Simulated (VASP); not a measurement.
Here is a VASP 6.6.1 calculation.

File INCAR:

```
SYSTEM = TiNi
  PREC = Accurate
  ENCUT = 520
  EDIFF = 1E-7
  ISMEAR = -1
  SIGMA = 0.1
  LREAL = .False.
  LASPH = .True.
  NELM = 60
  ALGO = Normal
  ISIF = 2
  LWAVE = .False.
  LCHARG = .True.
  GGA = PE
  LELF = .True.
  LVHAR = .True.
  NBANDS = 18
```

Contents of KPOINTS:

```
Automatic mesh
0
Gamma
  6 6 5
  0.5 0.5 0
```

File POSCAR:

```
TiNi
1.0
    2.7140140000      0.7877760000      0.4053230000
   -0.3201210000      2.8581050000      0.0471630000
   -0.6666320000      0.0429780000      3.3333630000
Ti Ni
1 1
Direct
    0.7426020000      0.6834580000      0.0513200000
    0.3651910000      0.2353860000      0.5255420000
```

Potentials or basis: VASP PAW PBE potentials, release 64 (Ti_sv, Ni).

Launch:

```bash
$ cat potpaw_PBE.64/Ti_sv/POTCAR potpaw_PBE.64/Ni/POTCAR > POTCAR
$ mpirun -np 1 vasp_std > vasp.out
```

Task: Estimate the largest force.

Result: 0.882 eV/Å.

Task: Predict the pressure.

Result: 4.8 GPa.

Stress tensor (GPa, compression positive):
```
 4.54 -4.57  2.82
-4.57  4.82 -4.95
 2.82 -4.95  5.08
```

Caveat: the k points lie up to 0.37 Å⁻¹ apart. Spin polarisation is off, so any magnetic state and its effect on volume and gap are missing.

Timing: the PBE single point behind this (2 atoms in its input) needed 32 s of wall time on one MPI rank of Intel Xeon 6975P-C. The host was shared with other jobs.
